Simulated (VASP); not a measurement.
Here is a VASP 6.6.1 calculation.

INCAR

```
  PREC = Accurate
  ENCUT = 520
  EDIFF = 1E-6
  ISMEAR = 0
  SIGMA = 0.1
  LREAL = False
  LASPH = True
  NELM = 100
  ALGO = Normal
  ISIF = 2
  LWAVE = False
  LCHARG = False
  GGA = PS
  NBANDS = 56
```

The input KPOINTS:

```
Automatic mesh
0
Gamma
  9 7 1
```

Contents of POSCAR:

```
PtSe2
1.0
    3.7607248976      0.0000000000      0.0000000000
    0.0000000000      4.8633103208      0.0000000000
    0.0000000000      0.0000000000     26.9419054258
Se Pt
8 4
Direct
    0.0000000000      0.2606754617      0.2783767474
    0.0000000000      0.7393245383      0.3589670210
    0.5000000000      0.2606754617      0.3992621579
    0.5000000000      0.7393245383      0.4798524316
    0.0000000000      0.2606754617      0.5201475684
    0.0000000000      0.7393245383      0.6007378421
    0.5000000000      0.2606754617      0.6410329790
    0.5000000000      0.7393245383      0.7216232526
    0.5000000000      0.0000000000      0.3186718842
    0.0000000000      0.0000000000      0.4395572947
    0.5000000000      0.0000000000      0.5604427053
    0.0000000000      0.0000000000      0.6813281158
```

Potentials or basis: VASP PAW PBE potentials, release 64 (Se, Pt).

Command:

```console
$ cat potpaw_PBE.64/Se/POTCAR potpaw_PBE.64/Pt/POTCAR > POTCAR
$ mpirun -np 1 vasp_std > vasp.out
```

(1) Estimate the largest force.

(2) What does it give for the band gap on the k mesh?

## Answers

(1) 1.044 eV/Å.

(2) zero (bands 44 and 45 overlap by 0.14 eV).

Caveat: there is no dipole correction, which matters where the two faces differ; the PAW data sets were made with another functional, which shifts forces and pressure a little; spin-orbit coupling is left out, which moves the levels of the heavy elements.

Timing: the PBEsol single point behind this (12 atoms in its input) took 8.7 min of wall time on one MPI rank of AMD EPYC 9R45 (Zen 5). The host was shared with other jobs, which can slow a run.
